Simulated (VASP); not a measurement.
The system is K2S.

```
K S
1.0
     0.00000    3.70694    3.70694
     3.70694    0.00000    3.70694
     3.70694    3.70694    0.00000
K S
2 1
Cartesian
  1.8535 1.8535 1.8535
  5.5604 5.5604 5.5604
  0.0000 0.0000 0.0000
```

Base run:

| Quantity | Value |
| --- | --- |
| Program | VASP 6.6.1 |
| Functional | PBEsol |
| Potentials or basis | VASP PAW PBE potentials, release 64 (K_sv, S) |
| Cutoff | 500 eV |
| k mesh | 6 × 6 × 6 |
| Occupations | fermi-dirac, width 0.05 eV |
| Spin | no spin polarisation |

Its results: band gap on the k mesh 2.27 eV, indirect (least direct gap 2.47 eV); pressure -0.5 GPa.

Question: The run is repeated on the same cell with these changes: functional from PBEsol to PBE. What comes out?

Answer: Band gap on the k mesh 2.37 eV, indirect (least direct gap 2.56 eV); pressure 0.4 GPa.

PBE binds less tightly than PBEsol, so the same cell stands under more pressure.

Caveats: the PAW data sets were made with another functional, which shifts forces and pressure a little (some runs).

A k mesh can miss the band edges.

Wall-clock times with 3 atoms in the input: PBE single point, 17 s on one MPI rank of Intel Xeon 6975P-C (Granite Rapids); PBEsol single point, 60 s on one MPI rank of Intel Xeon 8259CL. Launch command: `mpirun -np 1 vasp_std > vasp.out`. This isn't a like-for-like benchmark. The hosts were shared with other jobs.
